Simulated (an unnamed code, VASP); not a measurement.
**Cu in VASP and in the unnamed code**

Contents of INCAR:

```
SYSTEM = Cu
  PREC = Accurate
  ENCUT = 820
  EDIFF = 1E-6
  ISMEAR = 0
  SIGMA = 0.15
  LREAL = .FALSE.
  LASPH = .TRUE.
  NELM = 120
  ALGO = Normal
  ISIF = 2
  LWAVE = .FALSE.
  LCHARG = .FALSE.
  GGA = PS
  NBANDS = 16
  GGA_COMPAT = .FALSE.
```

KPOINTS

```
Automatic mesh
0
G
  24 24 24
  0 0 0
```

File POSCAR:

```
Cu
1.0
    0.0000000000      1.9373154362      1.7478459866
    1.9373154362      0.0000000000      1.7478459866
    1.9373154362      1.9373154362      0.0000000000
Cu
1
Direct
    0.0000000000      0.0000000000      0.0000000000
```

Input for the unnamed code:

```yaml
crystal:
  lattice:
    - [0.0, 1.9373154362, 1.7478459866]
    - [1.9373154362, 0.0, 1.7478459866]
    - [1.9373154362, 1.9373154362, 0.0]
  atoms:
    - { symbol: Cu, position: [0.0, 0.0, 0.0] }
basis:
  ecutwfc: 520.0
kpoints:
  mp_grid: { grid: [24, 24, 24] }
hamiltonian:
  xc: pbesol
  pseudopotentials: { kind: paw, paw: { folder: soft_1 } }
scf:
  occupations: { method: gaussian, width: 0.15 }
output:
  forces: true
  stress: true
  eigenvalues: true
```

Alike in both runs: task single point; functional PBEsol; k mesh 24 × 24 × 24; occupations gaussian, width 0.15 eV; no spin polarisation.

|  | VASP | unnamed code |
| --- | --- | --- |
| version | VASP 6.6.1 | unnamed code |
| potentials or method | VASP PAW PBE potentials, release 64 (Cu_sv_GW) | scalar-relativistic, plane waves, PAW |
| plane-wave cutoff (eV) | 820 | 520 |
| valence electrons in the cell | 19 | 19 |

The unnamed code gave:

- gap on the k mesh at the Fermi level (eV): none
- pressure (GPa): -17.0
- traceless stress, the component that is largest in VASP (GPa): 1.75

Q: Which values does VASP return?

A: gap on the k mesh at the Fermi level (eV): none; pressure (GPa): -17.2; traceless stress, the component that is largest in VASP (GPa): 1.76.

VASP's potentials were made for PBE, not for PBEsol, and the unnamed code warns of the same on its side. A gap of «none» marks a metal or a gap that the smearing closes. The functional is the same, so the differences come from potentials, cutoffs and numerics.

Cost of the runs:

- unnamed code: 26 s of wall time on 1 thread of an Arm Neoverse N1, started by `dft run input.yaml --threads 1 --pin off --max-ram 2048MiB --backend cpu --events-out ev --progress --plain --runs-dir out`.

Each run was timed once on a shared host, so it is rough. A run may also have computed things that aren't shown. The unnamed code was a development build.
